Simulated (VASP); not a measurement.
A run of VASP 6.6.1 is set up as follows.

The input INCAR:

```
ALGO = Normal
EDIFF = 1E-6
ENCUT = 500
GGA_COMPAT = F
ISIF = 2
ISMEAR = -1
LASPH = T
LCHARG = T
LELF = T
LREAL = F
LVHAR = T
LWAVE = F
NBANDS = 13
NELM = 120
PREC = Accurate
SIGMA = 0.05
```

Contents of KPOINTS:

```
k-points
0
Gamma
  14 14 14
```

Contents of POSCAR:

```
W
1.0
    0.0000000000      2.0706000000      2.0300000000
    2.0706000000      0.0000000000      2.0300000000
    2.0706000000      2.0706000000      0.0000000000
W
1
Direct
    0.0000000000      0.0000000000      0.0000000000
```

Potentials or basis: VASP PAW LDA potentials, release 64 (W_sv).

The run is started by

```sh
$ cat potpaw_LDA.64/W_sv/POTCAR > POTCAR
$ mpirun -np 1 vasp_std > vasp.out
```

(1) What does it give for the pressure?

(2) What does it give for the band gap on the k mesh?

Answers

(1) -25.3 GPa.

(2) zero (bands 7 and 8 overlap by 3.63 eV).

Caveat: the cell differs from its parent crystal (equal xx and yy strain of +2 %); the stress differs along the axes, from -29 to -23 GPa; spin-orbit coupling is left out, which moves the levels of the heavy elements.

Run time: the LDA single point behind this took 26 s of wall time on one MPI rank of Intel Xeon 8481C. The host was shared with other jobs.
